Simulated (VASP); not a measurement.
## TiB: relaxation of cell and atoms with LDA

The system is TiB.

```
Ti B
1.0
     0.00000    2.42882    2.42882
     2.42882    0.00000    2.42882
     2.42882    2.42882    0.00000
Ti B
1 1
Cartesian
  3.6432 3.6432 3.6432
  0.0000 0.0000 0.0000
```

```json
{
  "Program": "VASP 6.6.1",
  "Task": "relaxation of cell and atoms",
  "Functional": "LDA",
  "Potentials or basis": "VASP PAW LDA potentials, release 64 (Ti_sv, B)",
  "Cutoff": "500 eV",
  "k mesh": "16 × 16 × 16",
  "Occupations": "gaussian, width 0.1 eV",
  "Spin": "no spin polarisation",
  "Dipole correction": "no",
  "Further INCAR settings": "ALGO = Normal; EDIFF = 1e-07; IBRION = 2; EDIFFG = -0.005; NSW = 100; ISIF = 3"
}
```

| Quantity | Value |
| --- | --- |
| Relaxed volume | 14.35 Å³/atom |
| Relaxed cell | a = 3.436 Å, b = 3.436 Å, c = 3.436 Å, α = 60.00°, β = 60.00°, γ = 60.00° |
| Space group after relaxing (to 0.1 Å) | F-43m (No. 216) |
| Energy gained by relaxing | 0.0 meV/atom |
| Ionic steps | 3 |
| Pressure after relaxing | 0.0 GPa |
| Band gap on the k mesh | zero (an odd number of electrons rules out a gap without spin polarisation) |

Final structure:
```cif
data_structure
_symmetry_space_group_name_H-M 'P 1'
_symmetry_Int_Tables_number 1
_cell_length_a 3.4365
_cell_length_b 3.4365
_cell_length_c 3.4365
_cell_angle_alpha 60.000
_cell_angle_beta 60.000
_cell_angle_gamma 60.000
_cell_volume 28.70
loop_
_atom_site_label
_atom_site_type_symbol
_atom_site_fract_x
_atom_site_fract_y
_atom_site_fract_z
_atom_site_occupancy
Ti1 Ti 0.75000 0.75000 0.75000 1
B1 B 0.00000 0.00000 0.00000 1
```

Levels at points of the mesh, in eV from the Fermi level:
| k point | band 5 | band 6 | band 7 | band 8 | band 9 | band 10 | band 11 |
| --- | --- | --- | --- | --- | --- | --- | --- |
| (0.00, 0.00, 0.00) | -7.77 | -1.05 | -1.05 | -1.05 | 2.22 | 2.22 | 8.66 |
| (0.50, 0.00, 0.00) | -5.33 | -2.31 | -0.60 | -0.60 | 2.67 | 2.67 | 3.46 |
| (0.50, 0.50, 0.00) | -4.45 | -2.96 | 0.68 | 0.97 | 0.97 | 2.97 | 3.99 |

Run time: 61 s on 1 thread of Intel Xeon 8481C, on a shared host, peak memory 0.19 GiB.

Caveat: an odd number of electrons without spin polarisation forces a metal; a magnetic or distorted state may lie lower.
